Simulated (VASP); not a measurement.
Wanted: the native input for a VASP 6.6.1 run.

```yaml
Task: single point
Functional: PBE
Potentials_or_basis: VASP PAW PBE potentials, release 64 (Ni, O)
Cutoff: 520 eV
k_mesh: 16 × 16 × 12
Occupations: gaussian, width 0.1 eV
Spin: collinear spin, ferromagnetic start
Starting_moments: "[0.72, 0.72, 0.0] μB"
Dipole_correction: no
Further_INCAR_settings: ALGO = Normal; EDIFF = 1e-07; NBANDS = 24
```

The structure of Ni2O lies in POSCAR:

```
Ni2O
1.0
    2.8735458382      0.0000000000      0.0000000000
    0.0000000000      2.8735458382      0.0000000000
    0.0000000000      0.0000000000      3.7470215293
Ni O
2 1
Direct
    0.0000000000      0.0000000000      0.0000000000
    0.5000000000      0.5000000000      0.5000000000
    0.5000000000      0.5000000000      0.0000000000
```

One way to write it, as run:

INCAR

```
SYSTEM = Ni2O
PREC     = Accurate       ! precision mode
ENCUT    = 520            ! plane-wave cutoff, eV
EDIFF    = 1E-7           ! SCF threshold, eV
ISMEAR   = 0              ! smearing method
SIGMA    = 0.1            ! smearing width, eV
LREAL    = .FALSE.        ! projectors in reciprocal space
LASPH    = .TRUE.         ! aspherical terms in the spheres
NELM     = 150            ! most SCF steps
ALGO     = Normal         ! electronic algorithm
ISIF     = 2              ! what is computed and relaxed
LWAVE    = .FALSE.        ! write WAVECAR
LCHARG   = .TRUE.         ! write CHGCAR
ISPIN    = 2              ! spin polarisation
MAGMOM   = 0.72 0.72 0    ! initial moments
LORBIT   = 11             ! projections on sites
LMAXMIX  = 4              ! l up to which the mixer works
GGA      = PE             ! functional
LELF     = .TRUE.         ! ELF
LVHAR    = .TRUE.       
NBANDS   = 24             ! bands
```

KPOINTS

```
regular mesh
0
G
  16 16 12
  0 0 0
```

Potentials or basis: VASP PAW PBE potentials, release 64 (Ni, O).

The run is started by

```bash
$ cat potpaw_PBE.64/Ni/POTCAR potpaw_PBE.64/O/POTCAR > POTCAR
$ mpirun -np 1 vasp_std > vasp.out
```

It gave:

- Pressure: 0.4 GPa
- Net moment: 1.00 μB per cell
- Site moments: Ni +0.62, +0.30; O +0.09 μB
- Valence electrons inside the program's atomic spheres: Ni 9.15, 9.24; O 5.00

Run time: 3.4 min on 1 thread of Intel(R) Xeon(R) 6975P-C (Granite Rapids), with other jobs on the host, peak memory 0.42 GiB.
